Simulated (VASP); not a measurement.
# GdGa3Cu (I4mm) in VASP: single point with PBE

Aim: the single point of GdGa3Cu with PBE.

Program: VASP 6.6.1. These are calculated values, not measurements. Logs are shortened: lines on timing, memory, paths and dates and some standing lists are left out, and cuts for length are marked.

**1. The cell of the first run**

The structure is tetragonal, space group I4mm (No. 107). Conventional cell: a = 4.167 Å, b = 4.167 Å, c = 10.588 Å, α = 90.00°, β = 90.00°, γ = 90.00°. Within 4.4 Å of Gd (site symmetry 4mm) lie 13 Ga at 3.11 to 4.31 Å and 5 Cu at 3.25 to 3.92 Å and 4 Gd at 4.17 Å. Ga (site symmetry 2mm) has 2 Cu at 2.45 Å and 6 Ga at 2.66 to 2.95 Å within 3.2 Å. Within 3.2 Å of Ga (site symmetry 4mm) lie 1 Cu at 2.35 Å and 4 Ga at 2.66 Å and 4 Gd at 3.11 Å. Cu (site symmetry 4mm) has 5 Ga at 2.35 to 2.45 Å within 3.1 Å.

**2. Single point, PBE, collinear spin, ferromagnetic start**

File INCAR:

```
SYSTEM = GdGa3Cu
PREC = Accurate
ENCUT = 520
EDIFF = 1E-7
ISMEAR = 0
SIGMA = 0.1
LREAL = .False.
LASPH = .True.
NELM = 150
ALGO = Normal
ISIF = 2
LWAVE = .False.
LCHARG = .True.
ISPIN = 2
MAGMOM = 7.65 0 0 0 0
LORBIT = 11
LMAXMIX = 6
GGA = PE
LELF = .True.
LVHAR = .True.
NBANDS = 46
```

File KPOINTS:

```
regular mesh
0
Gamma
  6 6 6
  0 0 0
```

File POSCAR:

```
GdGa3Cu
1.0
   -2.0836613665      2.0836613665      5.2942058070
    2.0836613665     -2.0836613665      5.2942058070
    2.0836613665      2.0836613665     -5.2942058070
Gd Ga Cu
1 3 1
Direct
    0.1275027552      0.1275027552      0.0000000000
    0.8765991756      0.3765991756      0.5000000000
    0.3765991756      0.8765991756      0.5000000000
    0.7200259937      0.7200259937      0.0000000000
    0.4979028998      0.4979028998      0.0000000000
```

Potentials or basis: VASP PAW PBE potentials, release 64 (Gd, Ga_d, Cu).

On the command line:

```console
> cat potpaw_PBE.64/Gd/POTCAR potpaw_PBE.64/Ga_d/POTCAR potpaw_PBE.64/Cu/POTCAR > POTCAR
> mpirun -np 1 vasp_std > vasp.out
```

OUTCAR:

```text
SYSTEM = GdGa3Cu
   PREC = Accurate
   ENCUT = 520
   EDIFF = 1E-7
   ISMEAR = 0
   LREAL = .False.
   LASPH = .True.
   NELM = 150
   ISIF = 2
   ISPIN = 2
   LORBIT = 11
   GGA = PE

 ion  position               nearest neighbor table
   1  0.128  0.128  0.000-   4 3.11   4 3.11   4 3.11   4 3.11
   2  0.877  0.377  0.500-   5 2.45   5 2.45   4 2.66   4 2.66
   3  0.377  0.877  0.500-   5 2.45   5 2.45   4 2.66   4 2.66
   4  0.720  0.720  0.000-   5 2.35   2 2.66   3 2.66   2 2.66   3 2.66   1 3.11   1 3.11   1 3.11
                             1 3.11
   5  0.498  0.498  0.000-   4 2.35   3 2.45   2 2.45   3 2.45   2 2.45

  LATTYP: Found a body centered tetragonal cell.
 ALAT       =     4.1673227330
 C/A-ratio  =     2.5408187204

  Lattice vectors:

 A1 = (  -2.0836613665,   2.0836613665,   5.2942058070)
 A2 = (   2.0836613665,  -2.0836613665,   5.2942058070)
 A3 = (   2.0836613665,   2.0836613665,  -5.2942058070)

Analysis of symmetry for initial positions (statically):
=====================================================================
 Subroutine PRICEL returns:
 Original cell was already a primitive cell.

 Routine SETGRP: Setting up the symmetry group for a
 body centered tetragonal supercell.

 Subroutine GETGRP returns: Found  8 space group operations
 (whereof  8 operations were pure point group operations)
 out of a pool of 16 trial point group operations.

The static configuration has the point symmetry C_4v.

Analysis of symmetry for dynamics (positions and initial velocities):
=====================================================================
 Subroutine PRICEL returns:
 Original cell was already a primitive cell.

 Routine SETGRP: Setting up the symmetry group for a
 body centered tetragonal supercell.

 Subroutine GETGRP returns: Found  8 space group operations
 (whereof  8 operations were pure point group operations)
 out of a pool of 16 trial point group operations.

The dynamic configuration has the point symmetry C_4v.

Analysis of structural, dynamic, and magnetic symmetry:
=====================================================================
 Subroutine PRICEL returns:
 Original cell was already a primitive cell.

[... 140 lines left out ...]
   AEXX    =    0.0000 exact exchange contribution
   IVDW    =     0    specifies the selected vdW correction
   LEPSILON=     F    determine dielectric tensor
   LRPA    =     F    only Hartree local field effects (RPA)
 spin polarized calculation
 Gauss-broadening in eV      SIGMA  =   0.10
  energy-cutoff  :      520.00
  volume of cell :       91.94
 maximum number of plane-waves:      2494
 NGX is ok and might be reduce to    48

 number of electron      68.0000003 magnetization       7.0264386

 Free energy of the ion-electron system (eV)
  ---------------------------------------------------
  ext. energy  EPLUGINS =         0.00000000
  ---------------------------------------------------
  free energy    TOTEN  =       -26.62682840 eV

  energy without entropy =      -26.61875550  energy(sigma->0) =      -26.62279195

 E-fermi :   5.6612     XC(G=0): -11.3496

 val. band max:        5.6450674986   @ k =  -0.1667   0.5000   0.1667
 cond. band min:       5.6887842457   @ k =   0.1667   0.1667   0.0000
 fundamental gap:      0.0437167471
 Fermi energy:         5.6611812920

 spin component 1

 k-point     1 :       0.0000    0.0000    0.0000
  band No.  band energies     occupation
      1     -39.5617      1.00000
      2     -17.0089      1.00000
      3     -16.8893      1.00000
      4     -16.8893      1.00000
      5      -9.3583      1.00000
      6      -9.3405      1.00000
[... 1165 lines left out ...]
     45      10.2702      0.00000
     46      11.3386      0.00000

 [... further k-points ...]

 spin component 2

 k-point     1 :       0.0000    0.0000    0.0000
  band No.  band energies     occupation
      1     -36.4257      1.00000
      2     -14.8154      1.00000
      3     -14.6669      1.00000
      4     -14.6669      1.00000
      5      -9.3626      1.00000
      6      -9.3422      1.00000
[... 1165 lines left out ...]
     45      10.7989      0.00000
     46      11.5539      0.00000

 [... further k-points ...]

------------------------ aborting loop because EDIFF is reached ----------------------------------------

  FORCE on cell =-STRESS in cart. coord.  units (eV):
  Direction    XX          YY          ZZ          XY          YZ          ZX
  --------------------------------------------------------------------------------------
  -------------------------------------------------------------------------------------
  Total        0.0873133      0.0873133      0.1014989      0.0000000      0.0000000      0.0000000
  in kB        1.5215138      1.5215138      1.7687110      0.0000000      0.0000000      0.0000000
  external PRESSURE =       1.6039128 kB  Pullay stress =       0.0000000 kB

 VOLUME and BASIS-vectors are now :
 -----------------------------------------------------------------------------
  energy-cutoff  :      520.00
  volume of cell :       91.94
      direct lattice vectors                 reciprocal lattice vectors
    -2.083661366  2.083661366  5.294205807     0.000000000  0.239962217  0.094442872
     2.083661366 -2.083661366  5.294205807     0.239962217  0.000000000  0.094442872
     2.083661366  2.083661366 -5.294205807     0.239962217  0.239962217  0.000000000

 POSITION                                       TOTAL-FORCE (eV/Angst)
 -----------------------------------------------------------------------------------
      0.00000      0.00000      1.35005        -0.000000     -0.000000     -0.000975
     -0.00000      2.08366      3.98759         0.000000      0.000000     -0.013897
      2.08366     -0.00000      3.98759        -0.000000     -0.000000     -0.013897
      0.00000      0.00000      7.62393        -0.000000     -0.000000      0.025102
      0.00000      0.00000      5.27200        -0.000000     -0.000000      0.003666
 -----------------------------------------------------------------------------------
    total drift:                               -0.000002     -0.000002      0.001533

  FREE ENERGIE OF THE ION-ELECTRON SYSTEM (eV)
  ---------------------------------------------------
  free  energy   TOTEN  =       -26.6268284022 eV

  energy  without entropy=      -26.6187555027  energy(sigma->0) =      -26.62279195

 total charge

# of ion       s       p       d       f       tot
--------------------------------------------------
    1        2.019   5.598   0.522   7.030  15.168
    2        0.904   0.775   9.968   0.000  11.647
    3        0.904   0.775   9.968   0.000  11.647
    4        0.939   0.842   9.962   0.000  11.742
    5        0.479   0.458   9.134   0.000  10.071
--------------------------------------------------
tot          5.244   8.447  39.555   7.030  60.275

 magnetization (x)

# of ion       s       p       d       f       tot
--------------------------------------------------
    1       -0.006  -0.082   0.104   6.776   6.791
    2       -0.010  -0.010   0.001   0.000  -0.019
    3       -0.010  -0.010   0.001   0.000  -0.019
    4       -0.009  -0.012   0.002   0.000  -0.019
    5       -0.006  -0.005   0.006   0.000  -0.005
--------------------------------------------------
tot         -0.041  -0.120   0.113   6.776   6.727
```

It took 66 min on 1 thread of AMD EPYC 7R43 (Zen 3), shared host; peak memory 0.5 GiB.

Results:

```yaml
Free_energy: -26.6268 eV
Pressure: 0.2 GPa
Largest_force: 0.025 eV/Å
Net_moment: 7.03 μB per cell
Site_moments: Gd +6.79; Ga -0.02; Cu -0.01 μB
Valence_electrons_inside_the_program's_atomic_spheres: Gd 15.17; Ga 11.65, 11.74 (each value once); Cu 10.07
```

Forces in eV/Å, atoms in the order of the input:
```
Gd   0.000  0.000 -0.001
Ga   0.000  0.000 -0.014
Ga   0.000  0.000 -0.014
Ga   0.000  0.000  0.025
Cu   0.000  0.000  0.004
```

Caveat: spin-orbit coupling is left out, which moves the levels of the heavy elements; semilocal functionals describe open f shells poorly, which spoils levels, moments and volumes. The state reached can hang on the start; a lower one may exist.
